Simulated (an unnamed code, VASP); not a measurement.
## One calculation of TaN, two programs

```
CELL_PARAMETERS angstrom
5.21326 0.00000 0.00000
-2.60663 4.51482 0.00000
0.00000 0.00000 2.92067
ATOMIC_POSITIONS crystal
Ta 0.33333 0.66667 0.50000
Ta 0.66667 0.33333 0.50000
Ta 0.00000 0.00000 0.00000
N 0.39285 0.00000 0.00000
N 0.60715 0.60715 0.00000
N 0.00000 0.39285 0.00000
```

Change from the starting cell: volume scaled by 1.01, PAW files.

Alike in both runs: task electric field gradients; functional PBEsol; k mesh 6 × 6 × 9; occupations fermi-dirac, width 0.01 eV; no spin polarisation.

```csv
,VASP,unnamed code
version,VASP 6.6.1,unnamed code
potentials or method,"VASP PAW PBE potentials, release 64 (Ta_pv, N)","PAW with the unnamed code's default frozen-core files, scalar-relativistic"
plane-wave cutoff (eV),520,420
valence electrons in the cell,48,54
```

|  | VASP | unnamed code | unnamed code less VASP |
| --- | --- | --- | --- |
| pressure (GPa) | -6.1 | -6.9 | -0.79 |
| traceless stress, the component that is largest in VASP (GPa) | -1.20 | -1.01 | +0.187 |
| rms of the force components (eV/Å) | 0.006 | 0.008 | +0.0021 |
| size of Vzz on the site where it differs most (V/Å²) | 173.7 | 133.3 | -40.43 |

VASP's potentials were made for PBE, not for PBEsol. Atom by atom the forces differ by 0.002 eV/Å (rms over components). VASP's potentials hold 48 valence electrons a cell and the unnamed code's 54, so a difference there can come from the potentials and not from the codes.

Neither program's run includes spin-orbit coupling.

Run times:

|  | VASP | unnamed code |
| --- | --- | --- |
| wall time | not given | 6 s |
| run on | 1 core | 2 threads |
| processor | Intel Xeon Platinum 8259CL (Skylake/Cascade Lake) | Arm Neoverse V1 |
| launch command | `mpirun -np 1 vasp_std > vasp.out` | `dft run input.yaml --threads 2 --pin off --max-ram 8192MiB --backend cpu --events-out ev --progress --plain --runs-dir out` |

Each time is that of a single run on a host shared with other jobs, which can slow it. A run may also have computed things that aren't shown. The unnamed code was a development build. These times show the scale of the cost.
